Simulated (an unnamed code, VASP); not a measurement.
# Ca3Sc: VASP beside the unnamed code

```
Sc Ca
1.0
     5.52541    0.00000    0.00000
     0.00000    5.52541    0.00000
     0.00000    0.00000    5.52541
Sc Ca
1 3
Direct
  0.00000 0.00000 0.00000
  0.50000 0.50000 0.00000
  0.50000 0.00000 0.50000
  0.00000 0.50000 0.50000
```

Alike in both runs: task single point; functional PBE; k mesh 5 × 5 × 5; occupations fermi-dirac, width 0.0816 eV; no spin polarisation.

```csv
,VASP,unnamed code
version,VASP 6.6.1,unnamed code
potentials or method,"VASP PAW PBE potentials, release 64 (Sc_sv, Ca_sv)","PAW with the unnamed code's default frozen-core files, scalar-relativistic"
plane-wave cutoff (eV),400,420
valence electrons in the cell,41,41
```

```csv
,VASP,unnamed code,unnamed code less VASP
pressure (GPa),-2.4,-2.4,+0.02
```

Run times:

- unnamed code: 2.2 s of wall time on 1 thread of an Arm Neoverse V2, started by `dft run input.yaml --threads 1 --pin off --max-ram 2560MiB --backend cpu --events-out ev --progress --plain --runs-dir out`.

Each time is that of a single run on a host shared with other jobs, which can slow it. A time includes anything else that the run computed. The unnamed code was a development build.
